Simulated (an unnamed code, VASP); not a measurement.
Au in VASP and in the unnamed code

```
CELL_PARAMETERS angstrom
1.43160 -2.47980 0.00000
1.43160 2.47980 0.00000
0.00000 0.00000 4.79929
ATOMIC_POSITIONS crystal
Au 0.66665 0.33335 0.25000
Au 0.33335 0.66665 0.75000
```

Alike in both runs: functional PBEsol; k mesh 18 × 18 × 10; occupations fermi-dirac, width 0.15 eV; no spin polarisation.

The unnamed code relaxed the structure, and its values are those at the end. VASP's run is a single point on that final structure, the one shown.

|  | VASP | unnamed code |
| --- | --- | --- |
| version | VASP 6.6.1 | unnamed code |
| potentials or method | VASP PAW PBE potentials, release 64 (Au) | scalar-relativistic, plane waves, PAW |
| plane-wave cutoff (eV) | 500 | 420 |
| valence electrons in the cell | 22 | 38 |

```tsv
	VASP	unnamed code	unnamed code less VASP
gap on the k mesh at the Fermi level (eV)	none	none	-
pressure (GPa)	-0.3	0.0	+0.28
```

VASP's potentials were made for PBE, not for PBEsol. A gap of «none» marks a metal or a gap that the smearing closes. VASP's potentials hold 22 valence electrons a cell and the unnamed code's 38, so a difference there can come from the potentials and not from the codes.

Neither program's run includes spin-orbit coupling.

Time and hardware:

- unnamed code: 61 s of wall time on 1 thread of an Intel Xeon 6975P-C (Granite Rapids), started by `dft run input.yaml --threads 1 --pin off --max-ram 3072MiB --backend cpu --events-out ev --progress --plain --runs-dir out`.

Each time is that of a single run on a host shared with other jobs, which can slow it. The unnamed code's time covers its whole relaxation, of 7 steps. The unnamed code was a development build. These times show the scale of the cost.
